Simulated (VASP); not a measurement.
A run of VASP 6.6.1 is set up as follows.

File INCAR:

```
ALGO = Normal ; EDIFF = 1E-6
ENCUT = 600 ; GGA = PS
GGA_COMPAT = F ; ISIF = 2
ISMEAR = 0 ; LASPH = T
LCHARG = F ; LREAL = F
LWAVE = F ; NBANDS = 24
NELM = 120 ; PREC = Accurate
SIGMA = 0.05
```

The input KPOINTS:

```
k-points
0
Gamma
  6 6 6
```

Contents of POSCAR:

```
KMgF3
1.0
    4.0009338747      0.2500583672      0.2500583672
    0.2500583672      4.0009338747      0.2500583672
    0.2500583672      0.2500583672      4.0009338747
K Mg F
1 1 3
Direct
    0.5000000000      0.5000000000      0.5000000000
    0.0000000000      0.0000000000      0.0000000000
    0.5000000000      0.0000000000      0.0000000000
    0.0000000000      0.5000000000      0.0000000000
    0.0000000000      0.0000000000      0.5000000000
```

Potentials or basis: VASP PAW PBE potentials, release 64 (K_sv, Mg, F).

The run is started by

```bash
$ cat potpaw_PBE.64/K_sv/POTCAR potpaw_PBE.64/Mg/POTCAR potpaw_PBE.64/F/POTCAR > POTCAR
$ mpirun -np 1 vasp_std > vasp.out
```

Question: Predict the pressure.

Answer: 0.8 GPa.

Question: Estimate the band gap on the k mesh.

Answer: 6.62 eV (least direct gap 6.75 eV).

Stress tensor (GPa, compression positive):
```
 0.75 -5.76 -5.76
-5.76  0.75 -5.76
-5.76 -5.76  0.75
```

Caveat: the PAW data sets were made with another functional, which shifts forces and pressure a little. A k mesh can miss the band edges.

Cost: the PBEsol single point behind this (5 atoms in its input) took 71 s on one MPI rank of Intel Xeon 8259CL. The host was shared with other jobs.
